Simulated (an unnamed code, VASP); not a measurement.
Two plane-wave programs on NbN

File INCAR:

```
SYSTEM = NbN
PREC = Accurate
ENCUT = 520
EDIFF = 1E-6
ISMEAR = 1
SIGMA = 0.1
LREAL = .FALSE.
LASPH = .TRUE.
NELM = 120
ALGO = Normal
ISIF = 2
LWAVE = .FALSE.
LCHARG = .FALSE.
LDIPOL = .TRUE.
IDIPOL = 3
DIPOL = 0.5 0.5 0.323
GGA = PE
NBANDS = 46
GGA_COMPAT = .FALSE.
NELMDL = -8
```

Contents of KPOINTS:

```
regular mesh
0
G
  12 12 1
  0 0 0
```

The input POSCAR:

```
NbN
1.0
    3.1264326106      0.0000000000      0.0000000000
    0.0000000000      3.1264326106      0.0000000000
    0.0000000000      0.0000000000     28.8122508292
Nb N
4 4
Direct
    0.0000000000      0.0000000000      0.2082447510
    0.5000000000      0.5000000000      0.2867566862
    1.0000000000      1.0000000000      0.3576957865
    0.5000000000      0.5000000000      0.4437268572
    0.5000000000      0.5000000000      0.2082447510
    0.0000000000      1.0000000000      0.2797308545
    0.5000000000      0.5000000000      0.3658013693
    0.0000000000      1.0000000000      0.4347472854
```

Input for the unnamed code:

```yaml
crystal:
  lattice:
    - [3.1264326105, 0.0, 0.0]
    - [0.0, 3.1264326105, 0.0]
    - [0.0, 0.0, 28.8122508282]
  atoms:
    - { symbol: Nb, position: [0.0, 0.0, 0.208244751] }
    - { symbol: "N", position: [0.5, 0.5, 0.208244751] }
    - { symbol: Nb, position: [0.5, 0.5, 0.2867568609] }
    - { symbol: "N", position: [0.0, 1.0, 0.2797308078] }
    - { symbol: Nb, position: [1.0, 1.0, 0.3576961746] }
    - { symbol: "N", position: [0.5, 0.5, 0.3658017042] }
    - { symbol: Nb, position: [0.5, 0.5, 0.4437275177] }
    - { symbol: "N", position: [0.0, 1.0, 0.4347482236] }
basis:
  ecutwfc: 420
kpoints:
  mp_grid: { grid: [12, 12, 1] }
hamiltonian:
  xc: pbe
  pseudopotentials: { kind: paw, paw: { folder: soft_1 } }
scf:
  occupations: { method: methfessel_paxton, width: 0.1 }
  n_extra_bands: 10
  max_iter: 160
output:
  forces: true
  eigenvalues: true
  write_density: true
  write_potential: true
  elf: true
  volumetric_format: npy
efield:
  axis: 3
  dipole_correction: true
```

Alike in both runs: task single point; functional PBE; k mesh 12 × 12 × 1; occupations methfessel-paxton of order 1, width 0.1 eV; no spin polarisation.

|  | VASP | unnamed code |
| --- | --- | --- |
| version | VASP 6.6.1 | unnamed code |
| potentials or method | VASP PAW PBE potentials, release 64 (Nb_sv, N) | scalar-relativistic, plane waves, PAW |
| plane-wave cutoff (eV) | 520 | 420 |
| valence electrons in the cell | 72 | 72 |

```csv
,VASP,unnamed code,unnamed code less VASP
gap on the k mesh at the Fermi level (eV),none,none,-
rms of the force components (eV/Å),0.734,0.730,-0.0041
```

A gap of «none» marks a metal or a gap that the smearing closes. With one functional, cell and mesh, what is left measures potentials, basis and numerics. The unnamed code's warnings: xc potential rough in thin density.

How long it took:

- unnamed code: 21 s of wall time on 2 threads of an AMD EPYC 7R13 (Zen 3), started by `dft run input.yaml --threads 2 --pin off --max-ram 20480MiB --backend cpu --events-out ev --progress --plain --runs-dir out`.

Each time is that of a single run on a host shared with other jobs, which can slow it. A run may also have computed things that aren't shown. The unnamed code was a development build. These times show the scale of the cost.
